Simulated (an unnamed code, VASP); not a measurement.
BaS: VASP beside the unnamed code

File POSCAR:

```
BaS
1.0
    0.0000000000      3.5194117709      3.5194117709
    3.5194117709      0.0000000000      3.5194117709
    3.5194117709      3.5194117709      0.0000000000
Ba S
1 1
Direct
    0.0000000000      0.0000000000      0.0000000000
    0.2500000000      0.2500000000      0.2500000000
```

File INCAR.step1:

```
ALGO = Normal ; EDIFF = 1E-5
ENCUT = 520 ; GGA = PE
ISIF = 2 ; ISMEAR = 0
LASPH = True ; LCHARG = False
LREAL = False ; LWAVE = True
NBANDS = 15 ; NELM = 100
PREC = Accurate ; SIGMA = 0.01
```

File INCAR.step2:

```
AEXX = 0.35 ; ALGO = Normal
EDIFF = 1E-7 ; ENCUT = 520
GGA = PE ; HFSCREEN = 0.3
ISIF = 2 ; ISMEAR = 0
ISTART = 1 ; LASPH = True
LCHARG = False ; LHFCALC = True
LREAL = False ; LWAVE = False
NBANDS = 15 ; NELM = 100
PREC = Accurate ; PRECFOCK = Normal
SIGMA = 0.01
```

File KPOINTS:

```
k-points
0
Gamma
  4 4 4
```

Input for the unnamed code:

```yaml
crystal:
  lattice:
    - [0.0, 3.5194117709, 3.5194117709]
    - [3.5194117709, 0.0, 3.5194117709]
    - [3.5194117709, 3.5194117709, 0.0]
  atoms:
    - { symbol: Ba, position: [0.0, 0.0, 0.0] }
    - { symbol: S, position: [0.25, 0.25, 0.25] }
kpoints:
  mp_grid: { grid: [4, 4, 4] }
hamiltonian:
  xc: { exchange: pbe, correlation: pbe, exx: { coeff: 0.35, omega: 0.3 } }
scf:
  occupations: { method: fixed }
  n_extra_bands: 4
output:
  forces: true
  stress: true
  eigenvalues: true
```

Alike in both runs: task single point; functional PBE-based screened hybrid with a share of 0.35 of exact exchange and HFSCREEN = 0.3; k mesh 4 × 4 × 4; no spin polarisation.

|  | VASP | unnamed code |
| --- | --- | --- |
| version | VASP 6.6.1 | unnamed code |
| potentials or method | VASP PAW PBE potentials, release 64 (Ba_sv, S) | plane waves |
| plane-wave cutoff (eV) | 520 | 420 |
| occupations | gaussian, width 0.01 eV | fixed |
| valence electrons in the cell | 16 | 16 |

VASP gave:

```
gap on the k mesh at the Fermi level (eV) : 3.73
pressure (GPa)                            : 0.1
```

Problem. What did the unnamed code give for the same quantities?

Solution. gap on the k mesh at the Fermi level (eV): 3.73; pressure (GPa): -0.3.

VASP's potentials were made for PBE, not for PBE-based screened hybrid. The unnamed code's warnings: stress exchange threshold loose, stress scf threshold loose.

Spin-orbit coupling is off throughout.

Cost of the runs:

|  | VASP | unnamed code |
| --- | --- | --- |
| wall time | not given | 15 s |
| run on | 1 core | 4 threads |
| processor | Intel Xeon 6975P-C (Granite Rapids) | Arm Neoverse N1 |
| launch command | `mpirun -np 1 vasp_std > vasp.out` | `dft run input.yaml --threads 4 --pin off --max-ram 3686MiB --backend cpu --events-out ev --progress --plain --runs-dir out` |

Each run was timed once on a shared host, so it is rough. A time includes anything else that the run computed. The unnamed code was a development build.
